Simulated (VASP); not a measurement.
# Fe3Co (P-6m2) in VASP: single point with PBE

Aim: the single point of Fe3Co with PBE.

Everything below comes from runs of VASP 6.6.1. Logs are shortened: lines on timing, memory, paths and dates and some standing lists are left out, and cuts for length are marked.

### 1 The cell of the first run

The structure is hexagonal, space group P-6m2 (No. 187). The conventional cell has a = 2.509 Å, b = 2.509 Å, c = 8.154 Å, α = 90.00°, β = 90.00°, γ = 120.00°. Fe (site symmetry 3m) has 9 Fe at 2.50 to 2.51 Å and 3 Co at 2.50 Å within 3.3 Å. Fe (site symmetry -6m2) has 12 Fe at 2.50 to 2.51 Å within 3.3 Å. Within 3.3 Å of Co (site symmetry -6m2) lie 6 Fe at 2.50 Å and 6 Co at 2.51 Å.

### 2 Single point, PBE, collinear spin, ferrimagnetic start

Input file INCAR:

```
PREC = Accurate ; ENCUT = 520
EDIFF = 1E-7 ; ISMEAR = 0
SIGMA = 0.1 ; LREAL = F
LASPH = T ; NELM = 150
ALGO = Normal ; ISIF = 2
LWAVE = F ; LCHARG = F
ISPIN = 2 ; MAGMOM = -4 4 4 -3
LORBIT = 11 ; LMAXMIX = 4
GGA = PE ; NBANDS = 28
```

Input file KPOINTS:

```
Automatic mesh
0
Gamma
  6 6 2
```

Input file POSCAR:

```
Fe3Co
1.0
    2.5090205700      0.0000000000      0.0000000000
   -1.2545102900      2.1728755500      0.0000000000
    0.0000000000      0.0000000000      8.1538542200
Fe Co
3 1
Direct
    0.3333333300      0.6666666700      0.7500000000
    0.3333333300      0.6666666700      0.2500000000
    0.6666666700      0.3333333300      0.5000000000
    0.6666666700      0.3333333300      0.0000000000
```

Potentials or basis: VASP PAW PBE potentials, release 64 (Fe, Co).

Launch:

```sh
$ cat potpaw_PBE.64/Fe/POTCAR potpaw_PBE.64/Co/POTCAR > POTCAR
$ mpirun -np 1 vasp_std > vasp.out
```

OUTCAR:

```text
PREC = Accurate
   ENCUT = 520
   EDIFF = 1E-7
   ISMEAR = 0
   LREAL = F
   LASPH = T
   NELM = 150
   ISIF = 2
   ISPIN = 2
   LORBIT = 11
   GGA = PE

 ion  position               nearest neighbor table
   1  0.333  0.667  0.750-   3 2.50   4 2.50   3 2.50   4 2.50   3 2.50   4 2.50
   2  0.333  0.667  0.250-   3 2.50   4 2.50   3 2.50   4 2.50   3 2.50   4 2.50
   3  0.667  0.333  0.500-   1 2.50   2 2.50   1 2.50   2 2.50   1 2.50   2 2.50
   4  0.667  0.333  0.000-   1 2.50   2 2.50   1 2.50   2 2.50   1 2.50   2 2.50

  LATTYP: Found a hexagonal cell.
 ALAT       =     2.5090205700
 C/A-ratio  =     3.2498156123

  Lattice vectors:

 A1 = (   2.5090205700,   0.0000000000,   0.0000000000)
 A2 = (  -1.2545102900,   2.1728755500,   0.0000000000)
 A3 = (   0.0000000000,   0.0000000000,   8.1538542200)

Analysis of symmetry for initial positions (statically):
=====================================================================
 Subroutine PRICEL returns:
 Original cell was already a primitive cell.

 Routine SETGRP: Setting up the symmetry group for a
 hexagonal supercell.

 Subroutine GETGRP returns: Found 12 space group operations
 (whereof 12 operations were pure point group operations)
 out of a pool of 24 trial point group operations.

The static configuration has the point symmetry D_3h.

Analysis of symmetry for dynamics (positions and initial velocities):
=====================================================================
 Subroutine PRICEL returns:
 Original cell was already a primitive cell.

 Routine SETGRP: Setting up the symmetry group for a
 hexagonal supercell.

 Subroutine GETGRP returns: Found 12 space group operations
 (whereof 12 operations were pure point group operations)
 out of a pool of 24 trial point group operations.

The dynamic configuration has the point symmetry D_3h.

Analysis of structural, dynamic, and magnetic symmetry:
=====================================================================
 Subroutine PRICEL returns:
 Original cell was already a primitive cell.

 Routine SETGRP: Setting up the symmetry group for a
 hexagonal supercell.

 Subroutine GETGRP returns: Found  6 space group operations
 (whereof  6 operations were pure point group operations)
 out of a pool of 24 trial point group operations.

The overall configuration has the point symmetry C_3v.

 Subroutine INISYM returns: Found  6 space group operations
[... 115 lines left out ...]
   GGA     = PE    functional components
   LHFCALC =     F    Hartree Fock is set to
   AEXX    =    0.0000 exact exchange contribution
   IVDW    =     0    specifies the selected vdW correction
   LEPSILON=     F    determine dielectric tensor
   LRPA    =     F    only Hartree local field effects (RPA)
 spin polarized calculation
 Gauss-broadening in eV      SIGMA  =   0.10
  energy-cutoff  :      520.00
  volume of cell :       44.45
 maximum number of plane-waves:      1210
 NGX is ok and might be reduce to    20
   NGX =  9   NGY =  9   NGZ = 31

 number of electron      32.9999995 magnetization       1.7962065

 Free energy of the ion-electron system (eV)
  ---------------------------------------------------
  ext. energy  EPLUGINS =         0.00000000
  ---------------------------------------------------
  free energy    TOTEN  =       -31.24013637 eV

  energy without entropy =      -31.22129947  energy(sigma->0) =      -31.23071792

 E-fermi :   7.1578     XC(G=0): -13.2520

 val. band max:        7.1331882764   @ k =   0.5000   0.0000   0.0000
 cond. band min:       7.1891816183   @ k =   0.5000   0.0000   0.0000
 fundamental gap:      0.0559933419
 Fermi energy:         7.1578360599

 spin component 1

 k-point     1 :       0.0000    0.0000    0.0000
  band No.  band energies     occupation
      1      -1.5885      1.00000
      2       0.6016      1.00000
      3       0.6828      1.00000
      4       2.3807      1.00000
      5       4.5536      1.00000
      6       4.7358      1.00000
[... 423 lines left out ...]
     27      17.3891      0.00000
     28      17.5667      0.00000
 Fermi energy:         7.1578360599

 spin component 2

 k-point     1 :       0.0000    0.0000    0.0000
  band No.  band energies     occupation
      1      -1.4939      1.00000
      2       0.7292      1.00000
      3       0.7692      1.00000
      4       2.6044      1.00000
      5       4.7685      1.00000
      6       4.9104      1.00000
[... 423 lines left out ...]
     27      17.5640      0.00000
     28      17.8454      0.00000

------------------------ aborting loop because EDIFF is reached ----------------------------------------

  FORCE on cell =-STRESS in cart. coord.  units (eV):
  Direction    XX          YY          ZZ          XY          YZ          ZX
  --------------------------------------------------------------------------------------
  -------------------------------------------------------------------------------------
  Total       -1.0351040     -1.0351040     -0.0114250      0.0000000      0.0000000      0.0000000
  in kB      -37.3071896    -37.3071896     -0.4117778      0.0000001      0.0000000      0.0000000
  external PRESSURE =     -25.0087190 kB  Pullay stress =       0.0000000 kB

 VOLUME and BASIS-vectors are now :
 -----------------------------------------------------------------------------
  energy-cutoff  :      520.00
  volume of cell :       44.45
      direct lattice vectors                 reciprocal lattice vectors
     2.509020570  0.000000000  0.000000000     0.398561898  0.230109820  0.000000000
    -1.254510290  2.172875550  0.000000000     0.000000000  0.460219638  0.000000000
     0.000000000  0.000000000  8.153854220     0.000000000  0.000000000  0.122641388

 POSITION                                       TOTAL-FORCE (eV/Angst)
 -----------------------------------------------------------------------------------
     -0.00000      1.44858      6.11539        -0.000000     -0.000000      0.415858
     -0.00000      1.44858      2.03846        -0.000000     -0.000000     -0.772130
      1.25451      0.72429      4.07693         0.000000     -0.000000      0.961290
      1.25451      0.72429      0.00000         0.000000      0.000000     -0.605018
 -----------------------------------------------------------------------------------
    total drift:                               -0.000000      0.000000     -0.000000

  FREE ENERGIE OF THE ION-ELECTRON SYSTEM (eV)
  ---------------------------------------------------
  free  energy   TOTEN  =       -31.2401363679 eV

  energy  without entropy=      -31.2212994658  energy(sigma->0) =      -31.23071792

 total charge

# of ion       s       p       d       tot
------------------------------------------
    1        0.496   0.540   6.249   7.285
    2        0.499   0.544   6.243   7.286
    3        0.503   0.556   6.255   7.315
    4        0.487   0.507   7.291   8.285
--------------------------------------------------
tot          1.987   2.146  26.038  30.172

 magnetization (x)

# of ion       s       p       d       tot
------------------------------------------
    1       -0.007   0.009  -1.821  -1.819
    2       -0.001  -0.008   2.304   2.295
    3       -0.000  -0.002   1.934   1.932
    4       -0.001   0.020  -0.676  -0.657
--------------------------------------------------
tot         -0.009   0.019   1.741   1.751
```

stdout:

```text
POSCAR found type information on POSCAR FeCo
 POSCAR found :  2 types and       4 ions
 scaLAPACK will be used
 LDA part: xc-table for (Slater+PW92), standard interpolation
 POSCAR, INCAR and KPOINTS ok, starting setup
 FFT: planning ... GRIDC
 FFT: planning ... GRID_SOFT
 FFT: planning ... GRID
 WAVECAR not read
 entering main loop
```

Run time: 67 s. Hardware: 1 thread of Intel Xeon Platinum 8488C (Sapphire Rapids), shared host; peak memory 0.18 GiB.

Results:

- Free energy: -31.2401 eV
- Pressure: -2.5 GPa
- Largest force: 0.961 eV/Å
- Net moment: 1.80 μB per cell
- Site moments: Fe -1.82, +2.29, +1.93; Co -0.66 μB
- Valence electrons inside the program's atomic spheres: Fe 7.29, 7.32; Co 8.29

Forces on the atoms (eV/Å):
```
Fe   0.000  0.000  0.416
Fe   0.000  0.000 -0.772
Fe   0.000  0.000  0.961
Co   0.000  0.000 -0.605
```

Stress tensor (GPa, compression positive):
```
-3.73  0.00  0.00
 0.00 -3.73  0.00
 0.00  0.00 -0.04
```

Caveat: the k points lie up to 0.48 Å⁻¹ apart.
